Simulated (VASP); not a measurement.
# GaN (F-43m) in VASP: notebook

Runs on GaN. Level: PBE. Tasks: vibrations by perturbation theory.

Everything below comes from runs of VASP 6.6.1. Logs are shortened: lines on timing, memory, paths and dates and some standing lists are left out, and cuts for length are marked.

## Step 1: The cell of the first run

The structure is cubic, space group F-43m (No. 216). Conventional cell: a = 4.507 Å, b = 4.507 Å, c = 4.507 Å, α = 90.00°, β = 90.00°, γ = 90.00°. Within 2.6 Å of Ga (site symmetry -43m) lie 4 N at 1.95 Å. N (site symmetry -43m) has 4 Ga at 1.95 Å within 2.6 Å.

## Step 2: Vibrations by perturbation theory, PBE

INCAR

```
ALGO = Normal ; EDIFF = 1E-8
ENCUT = 600 ; GGA = PE
GGA_COMPAT = False ; IBRION = 8
ISIF = 2 ; ISMEAR = 0
LASPH = True ; LCHARG = True
LREAL = False ; LWAVE = False
NELM = 120 ; NSW = 1
PREC = Accurate ; SIGMA = 0.01
```

KPOINTS

```
k-points
0
Gamma
  7 7 7
```

POSCAR

```
GaN
1.0
    0.0000000000      2.2535006100      2.2535006100
    2.2535006100      0.0000000000      2.2535006100
    2.2535006100      2.2535006100      0.0000000000
Ga N
1 1
Direct
    0.0000000000      0.0000000000      0.0000000000
    0.7500000000      0.7500000000      0.7500000000
```

Potentials or basis: VASP PAW PBE potentials, release 64 (Ga_d, N).

Started as:

```bash
$ cat potpaw_PBE.64/Ga_d/POTCAR potpaw_PBE.64/N/POTCAR > POTCAR
$ mpirun -np 1 vasp_std > vasp.out
```

OUTCAR:

```text
EDIFF = 1E-8
   ENCUT = 600
   GGA = PE
   IBRION = 8
   ISIF = 2
   ISMEAR = 0
   LASPH = True
   LREAL = False
   NELM = 120
   NSW = 1
   PREC = Accurate

 ion  position               nearest neighbor table
   1  0.000  0.000  0.000-   2 1.95   2 1.95   2 1.95   2 1.95
   2  0.750  0.750  0.750-   1 1.95   1 1.95   1 1.95   1 1.95

  LATTYP: Found a face centered cubic cell.
 ALAT       =     4.5070012200

  Lattice vectors:

 A1 = (   0.0000000000,   2.2535006100,   2.2535006100)
 A2 = (   2.2535006100,   0.0000000000,   2.2535006100)
 A3 = (   2.2535006100,   2.2535006100,   0.0000000000)

Analysis of symmetry for initial positions (statically):
=====================================================================
 Subroutine PRICEL returns:
 Original cell was already a primitive cell.

 Routine SETGRP: Setting up the symmetry group for a
 face centered cubic supercell.

 Subroutine GETGRP returns: Found 24 space group operations
 (whereof 24 operations were pure point group operations)
 out of a pool of 48 trial point group operations.

The static configuration has the point symmetry T_d .

Analysis of symmetry for dynamics (positions and initial velocities):
=====================================================================
 Subroutine PRICEL returns:
 Original cell was already a primitive cell.

 Routine SETGRP: Setting up the symmetry group for a
 face centered cubic supercell.

 Subroutine GETGRP returns: Found 24 space group operations
 (whereof 24 operations were pure point group operations)
 out of a pool of 48 trial point group operations.

The dynamic configuration has the point symmetry T_d .

 Subroutine INISYM returns: Found 24 space group operations
 (whereof 24 operations are pure point group operations),
 and found     1 'primitive' translations

----------------------------------------------------------------------------------------

                                     Primitive cell

  volume of cell :      22.8877

  direct lattice vectors                    reciprocal lattice vectors
     0.000000000  2.253500610  2.253500610    -0.221877020  0.221877020  0.221877020
     2.253500610  0.000000000  2.253500610     0.221877020 -0.221877020  0.221877020
     2.253500610  2.253500610  0.000000000     0.221877020  0.221877020 -0.221877020

  length of vectors
     3.186931125  3.186931125  3.186931125     0.384302272  0.384302272  0.384302272

  position of ions in fractional coordinates (direct lattice)
     0.000000000  0.000000000  0.000000000
     0.750000000  0.750000000  0.750000000

  ion indices of the primitive-cell ions
   primitive index   ion index
                 1           1
                 2           2

----------------------------------------------------------------------------------------

 KPOINTS: k-points

Automatic generation of k-mesh.
 Grid dimensions read from file:
 generate k-points for:    7    7    7

 Generating k-lattice:

  Cartesian coordinates                     Fractional coordinates (reciprocal lattice)
    -0.031696717  0.031696717  0.031696717     0.142857143  0.000000000  0.000000000
     0.031696717 -0.031696717  0.031696717     0.000000000  0.142857143  0.000000000
     0.031696717  0.031696717 -0.031696717     0.000000000  0.000000000  0.142857143

  Length of vectors
     0.054900325  0.054900325  0.054900325

  Shift w.r.t. Gamma in fractional coordinates (k-lattice)
     0.000000000  0.000000000  0.000000000

 Subroutine IBZKPT returns following result:
 ===========================================

 Found     20 irreducible k-points:

 Following reciprocal coordinates:
            Coordinates               Weight
  0.000000  0.000000  0.000000      1.000000
  0.142857  0.000000  0.000000      8.000000
  0.285714  0.000000  0.000000      8.000000
  0.428571  0.000000  0.000000      8.000000
  0.142857  0.142857  0.000000      6.000000
  0.285714  0.142857  0.000000     24.000000
[... 12 lines left out ...]
 -0.428571  0.428571  0.142857     24.000000
 -0.285714  0.428571  0.142857     24.000000
   k-points           NKPTS =     20   k-points in BZ     NKDIM =     20   number of bands    NBANDS=     13
   number of dos      NEDOS =    301   number of ions     NIONS =      2
   total plane-waves  NPLWV =  21952
   dimension x,y,z NGX =    28 NGY =   28 NGZ =   28
   dimension x,y,z NGXF=    56 NGYF=   56 NGZF=   56
   ions per type =               1   1
   NGX,Y,Z   is equivalent  to a cutoff of  14.61, 14.61, 14.61 a.u.
   NGXF,Y,Z  is equivalent  to a cutoff of  29.21, 29.21, 29.21 a.u.
 SYSTEM =  unknown system
   PREC   = accura    normal or accurate (medium, high low for compatibility)
   ISTART =      0    job   : 0-new  1-cont  2-samecut
   ICHARG =      2    charge: 1-file 2-atom 10-const
   ISPIN  =      1    spin polarized calculation?
   LNONCOLLINEAR =      F non collinear calculations
   LSORBIT =      F    spin-orbit coupling
   LASPH  =      T    aspherical Exc in radial PAW
   ENCUT  =  600.0 eV  44.10 Ry    6.64 a.u.   6.37  6.37  6.37*2*pi/ulx,y,z
   NELM   =    120;   NELMIN=  2; NELMDL= -5     # of ELM steps
   EDIFF  = 0.1E-07   stopping-criterion for ELM
   LREAL  =      F    real-space projection
   EDIFFG = 0.1E-06   stopping-criterion for IOM
   NSW    =      1    number of steps for IOM
   IBRION =      8    ionic relax: 0-MD 1-quasi-New 2-CG
   NFREE  =      0    steps in history (QN), initial steepest desc. (CG)
   ISIF   =      2    stress and relaxation
   ISYM   =      2    0-nonsym 1-usesym 2-fastsym
   POTIM  = 0.5000    time-step for ionic-motion
   TEBEG  =    0.0;   TEEND  =   0.0 temperature during run
   PSTRESS=    0.0 pullay stress
   NELECT =      18.0000    total number of electrons
   NUPDOWN=      -1.0000    fix difference up-down
   EMIN   =  10.00;   EMAX   =-10.00  energy-range for DOS
   EFERMI =   0.00;   METHOD = LEGACY
   ISMEAR =     0;   SIGMA  =   0.01  broadening in eV -4-tet -1-fermi 0-gaus
   EFERMI_NEDOS =   21; number of points for ismear=-14 and -15
   IALGO  =     38    algorithm
   IMIX   =      4    mixing-type and parameters
     AMIX     =   0.40;   BMIX     =  1.00
     AMIX_MAG =   1.60;   BMIX_MAG =  1.00
  volume/ion in A,a.u.               =      11.44        77.23
  Fermi-wavevector in a.u.,A,eV,Ry     =   1.511117  2.855596 31.068543  2.283473
  Thomas-Fermi vector in A             =   2.621216
   LORBIT       =      0    0 simple, 1 ext, 2 COOP (PROOUT), +10 PAW based schemes
   GGA     = PE    functional components
   LHFCALC =     F    Hartree Fock is set to
   AEXX    =    0.0000 exact exchange contribution
   IVDW    =     0    specifies the selected vdW correction
   LEPSILON=     F    determine dielectric tensor
   LRPA    =     F    only Hartree local field effects (RPA)
 non-spin polarized calculation
 Gauss-broadening in eV      SIGMA  =   0.01
  energy-cutoff  :      600.00
  volume of cell :       22.89
 maximum number of plane-waves:       771
 NGX is ok and might be reduce to    28

--------------------------------------- Ionic step        1  -------------------------------------------

 number of electron      18.0000005 magnetization

 Free energy of the ion-electron system (eV)
  ---------------------------------------------------
  ext. energy  EPLUGINS =         0.00000000
  ---------------------------------------------------
  free energy    TOTEN  =       -12.14323861 eV

  energy without entropy =      -12.14323861  energy(sigma->0) =      -12.14323861

 E-fermi :   5.3248     XC(G=0): -11.6665

 val. band max:        5.2828282767   @ k =   0.0000   0.0000   0.0000
 cond. band min:       7.0066592324   @ k =   0.0000   0.0000   0.0000
 fundamental gap:      1.7238309558
 Fermi energy:         5.3247696577

 k-point     1 :       0.0000    0.0000    0.0000
  band No.  band energies     occupation
      1     -10.6518      2.00000
      2      -8.1607      2.00000
      3      -8.1607      2.00000
      4      -8.1607      2.00000
      5      -7.8410      2.00000
      6      -7.8410      2.00000
      7       5.2828      2.00000
      8       5.2828      2.00000
      9       5.2828      2.00000
     10       7.0067      0.00000
     11      15.5835      0.00000
     12      15.5835      0.00000
     13      15.5835      0.00000
[... 292 lines left out ...]
      2      -8.0296      2.00000
      3      -7.9666      2.00000
      4      -7.8525      2.00000
      5      -7.8221      2.00000
      6      -5.9595      2.00000
      7      -0.4835      2.00000
      8       1.1326      2.00000
      9       2.5216      2.00000
     10      11.3133      0.00000
     11      13.3529      0.00000
     12      15.5912      0.00000
     13      17.0217      0.00000

------------------------ aborting loop because EDIFF is reached ----------------------------------------

  FORCE on cell =-STRESS in cart. coord.  units (eV):
  Direction    XX          YY          ZZ          XY          YZ          ZX
  --------------------------------------------------------------------------------------
  -------------------------------------------------------------------------------------
  Total        0.7010970      0.7010970      0.7010970      0.0000000     -0.0000000     -0.0000000
  in kB       49.0778615     49.0778615     49.0778615      0.0000000     -0.0000000     -0.0000000
  external PRESSURE =      49.0778615 kB  Pullay stress =       0.0000000 kB

 VOLUME and BASIS-vectors are now :
 -----------------------------------------------------------------------------
  energy-cutoff  :      600.00
  volume of cell :       22.89
      direct lattice vectors                 reciprocal lattice vectors
     0.000000000  2.253500610  2.253500610    -0.221877020  0.221877020  0.221877020
     2.253500610  0.000000000  2.253500610     0.221877020 -0.221877020  0.221877020
     2.253500610  2.253500610  0.000000000     0.221877020  0.221877020 -0.221877020

 POSITION                                       TOTAL-FORCE (eV/Angst)
 -----------------------------------------------------------------------------------
      0.00000      0.00000      0.00000        -0.000000     -0.000000      0.000000
      3.38025      3.38025      3.38025         0.000000      0.000000     -0.000000
 -----------------------------------------------------------------------------------
    total drift:                               -0.000000     -0.000000     -0.000000

  FREE ENERGIE OF THE ION-ELECTRON SYSTEM (eV)
  ---------------------------------------------------
  free  energy   TOTEN  =       -12.1432386124 eV

  energy  without entropy=      -12.1432386124  energy(sigma->0) =      -12.14323861

[... ionic steps 2 to 3 ...]

--------------------------------------- Ionic step        4  -------------------------------------------

------------------------ aborting loop because EDIFF is reached ----------------------------------------

[... ionic steps 5 to 6 ...]

--------------------------------------- Ionic step        7  -------------------------------------------

 Free energy of the ion-electron system (eV)
  ---------------------------------------------------
  ---------------------------------------------------
  free energy    TOTEN  =        -0.23339460 eV

  energy without entropy =       -0.23339460

------------------------ aborting loop because EDIFF is reached ----------------------------------------

 INTERNAL STRAIN TENSOR  FOR ION    2  DIRECTION 1   (eV/Angst):
 -----------------------------------------------------------------------------
     0.00219  0.00000  0.00000
     0.00000 -0.00621  8.42401
     0.00000  8.42401 -0.00621

 INTERNAL STRAIN TENSOR FOR ION    2 for displacements in x,y,z  (eV/Angst):
          X           Y           Z          XY          YZ          ZX
  --------------------------------------------------------------------------------
  x     0.00000     0.00000     0.00000     0.00000     8.42401     0.00000
  y     0.00000     0.00000     0.00000     0.00000     0.00000     8.42401
  z     0.00000     0.00000     0.00000     8.42401     0.00000     0.00000

 SECOND DERIVATIVES (NOT SYMMETRIZED)
 ------------------------------------
               1X          1Y          1Z          2X          2Y          2Z
  1X   -12.260918    0.000000    0.000000   12.260918    0.000000    0.000000
  1Y     0.000000  -12.260918    0.000000    0.000000   12.260918    0.000000
  1Z     0.000000    0.000000  -12.260918    0.000000    0.000000   12.260918
  2X    12.243947    0.000000    0.000000  -12.243947    0.000000    0.000000
  2Y     0.000000   12.243947    0.000000    0.000000  -12.243947    0.000000
  2Z     0.000000    0.000000   12.243947    0.000000    0.000000  -12.243947

 Eigenvectors and eigenvalues of the dynamical matrix
 ----------------------------------------------------

   1 f  =   16.022092 THz   100.669771 2PiTHz  534.439451 cm-1    66.262017 meV
             X         Y         Z           dx          dy          dz
      0.000000  0.000000  0.000000    -0.409171    0.000000    0.000000
      3.380251  3.380251  3.380251     0.912458   -0.000000    0.000000
[... 21 lines left out ...]
   6 f/i=    0.004143 THz     0.026029 2PiTHz    0.138185 cm-1     0.017133 meV
             X         Y         Z           dx          dy          dz
      0.000000  0.000000  0.000000     0.068348   -0.323841   -0.850314
      3.380251  3.380251  3.380251     0.030649   -0.145219   -0.381304

--------------------------------------------------------------------------------------------------------

 ELASTIC MODULI CONTR FROM IONIC RELAXATION (kBar)
 Direction    XX          YY          ZZ          XY          YZ          ZX
 --------------------------------------------------------------------------------
 XX          -0.0000     -0.0000     -0.0000      0.0000      0.0000     -0.0000
 YY          -0.0000     -0.0000     -0.0000      0.0000      0.0000      0.0000
 ZZ          -0.0000     -0.0000     -0.0000     -0.0000      0.0000     -0.0000
 XY           0.0000      0.0000     -0.0000   -382.3833      0.0000     -0.0000
 YZ           0.0000      0.0000      0.0000      0.0000   -382.3833     -0.0000
 ZX          -0.0000      0.0000     -0.0000     -0.0000     -0.0000   -382.3833
 --------------------------------------------------------------------------------
```

Run time: 2.4 min. Hardware: 1 thread of Intel Xeon 8481C, shared host; peak memory 0.22 GiB.

Results:

```
Highest phonon frequency at Γ, LO-TO splitting left out : 534 cm⁻¹
```

Phonon frequencies in cm⁻¹ (negative: imaginary):
```
              q point        frequencies
(0.000, 0.000, 0.000)  0 0 0 534 534 534
```

Caveat: the cell stands under pressure or tension, which shifts response properties.

## Step 3: Vibrations by perturbation theory, PBE

This run uses another cell than the first one, of 11.33 Å³/atom.

INCAR

```
SYSTEM = GaN
ALGO = Normal ; EDIFF = 1E-8
ENCUT = 600 ; GGA = PE
GGA_COMPAT = .FALSE. ; IBRION = 8
ISIF = 2 ; ISMEAR = 0
LASPH = .TRUE. ; LCHARG = .FALSE.
LREAL = .FALSE. ; LWAVE = .FALSE.
NBANDS = 16 ; NELM = 120
NSW = 1 ; PREC = Accurate
SIGMA = 0.01
```

KPOINTS

```
k-points
0
G
  7 7 7
  0 0 0
```

POSCAR

```
GaN
1.0
    0.0000000000      2.2459637624      2.2459637624
    2.2459637624      0.0000000000      2.2459637624
    2.2459637624      2.2459637624      0.0000000000
Ga N
1 1
Direct
    0.0000000000      0.0000000000      0.0000000000
    0.7500000000      0.7500000000      0.7500000000
```

Potentials or basis: VASP PAW PBE potentials, release 64 (Ga_d, N).

Started as:

```bash
$ cat potpaw_PBE.64/Ga_d/POTCAR potpaw_PBE.64/N/POTCAR > POTCAR
$ mpirun -np 1 vasp_std > vasp.out
```

OUTCAR:

```text
SYSTEM = GaN
   EDIFF = 1E-8
   ENCUT = 600
   GGA = PE
   IBRION = 8
   ISIF = 2
   ISMEAR = 0
   LASPH = .TRUE.
   LREAL = .FALSE.
   NELM = 120
   NSW = 1
   PREC = Accurate

 ion  position               nearest neighbor table
   1  0.000  0.000  0.000-   2 1.95   2 1.95   2 1.95   2 1.95
   2  0.750  0.750  0.750-   1 1.95   1 1.95   1 1.95   1 1.95

  LATTYP: Found a face centered cubic cell.
 ALAT       =     4.4919275248

  Lattice vectors:

 A1 = (   0.0000000000,   2.2459637624,   2.2459637624)
 A2 = (   2.2459637624,   0.0000000000,   2.2459637624)
 A3 = (   2.2459637624,   2.2459637624,   0.0000000000)

Analysis of symmetry for initial positions (statically):
=====================================================================
 Subroutine PRICEL returns:
 Original cell was already a primitive cell.

[... 604 lines left out ...]

 INTERNAL STRAIN TENSOR  FOR ION    2  DIRECTION 1   (eV/Angst):
 -----------------------------------------------------------------------------
     0.00236  0.00000  0.00000
     0.00000 -0.00659  8.97170
     0.00000  8.97170 -0.00659

 INTERNAL STRAIN TENSOR FOR ION    2 for displacements in x,y,z  (eV/Angst):
          X           Y           Z          XY          YZ          ZX
  --------------------------------------------------------------------------------
  x    -0.00000     0.00000     0.00000     0.00000     8.97170     0.00000
  y     0.00000     0.00000     0.00000     0.00000     0.00000     8.97170
  z     0.00000     0.00000    -0.00000     8.97170     0.00000     0.00000

 SECOND DERIVATIVES (NOT SYMMETRIZED)
 ------------------------------------
               1X          1Y          1Z          2X          2Y          2Z
  1X   -12.632535    0.000000    0.000000   12.632535    0.000000    0.000000
  1Y     0.000000  -12.632535    0.000000    0.000000   12.632535    0.000000
  1Z     0.000000    0.000000  -12.632535    0.000000    0.000000   12.632535
  2X    12.611075    0.000000    0.000000  -12.611075    0.000000    0.000000
  2Y     0.000000   12.611075    0.000000    0.000000  -12.611075    0.000000
  2Z     0.000000    0.000000   12.611075    0.000000    0.000000  -12.611075

 Eigenvectors and eigenvalues of the dynamical matrix
 ----------------------------------------------------

   1 f  =   16.260953 THz   102.170584 2PiTHz  542.407022 cm-1    67.249870 meV
             X         Y         Z           dx          dy          dz
      0.000000  0.000000  0.000000     0.000000    0.409225    0.000000
      3.368946  3.368946  3.368946     0.000000   -0.912434    0.000000
[... 21 lines left out ...]
   6 f/i=    0.005162 THz     0.032432 2PiTHz    0.172178 cm-1     0.021347 meV
             X         Y         Z           dx          dy          dz
      0.000000  0.000000  0.000000     0.000000    0.000000    0.912434
      3.368946  3.368946  3.368946     0.000000    0.000000    0.409225

--------------------------------------------------------------------------------------------------------

 ELASTIC MODULI CONTR FROM IONIC RELAXATION (kBar)
 Direction    XX          YY          ZZ          XY          YZ          ZX
 --------------------------------------------------------------------------------
 XX          -0.0000     -0.0000      0.0000     -0.0000     -0.0000     -0.0000
 YY          -0.0000     -0.0000      0.0000      0.0000     -0.0000     -0.0000
 ZZ           0.0000      0.0000     -0.0000     -0.0000      0.0000      0.0000
 XY          -0.0000      0.0000     -0.0000   -426.5750     -0.0000     -0.0000
 YZ          -0.0000     -0.0000      0.0000     -0.0000   -426.5750      0.0000
 ZX          -0.0000     -0.0000      0.0000     -0.0000     -0.0000   -426.5750
 --------------------------------------------------------------------------------
```

stdout:

```text
POSCAR found type information on POSCAR GaN
 POSCAR found :  2 types and       2 ions
 scaLAPACK will be used
 LDA part: xc-table for (Slater+PW92), standard interpolation
 POSCAR, INCAR and KPOINTS ok, starting setup
 FFT: planning ... GRIDC
 FFT: planning ... GRID_SOFT
 FFT: planning ... GRID
 WAVECAR not read
 entering main loop
 Linear response reoptimize wavefunctions to high precision
 Linear response DOF=           2
 Linear response progress:
 first order change of Fermi-energy  -0.24290E-04
 force on displaced ion       1 direction 1 : -12.633   0.000   0.000
 Linear response progress:
 first order change of Fermi-energy   0.34965E-03
 force on displaced ion       2 direction 1 : -12.611   0.000   0.000
 Linear response finished
```

Wall time 2.5 min (1 thread of Intel Xeon (Emerald Rapids), shared host); peak memory 0.22 GiB.

What came out:

```
Highest phonon frequency at Γ, LO-TO splitting left out : 542 cm⁻¹
```

Phonon frequencies in cm⁻¹ (negative: imaginary):
```
              q point        frequencies
(0.000, 0.000, 0.000)  0 0 0 542 542 542
```

Caveat: the cell stands under pressure or tension, which shifts response properties.
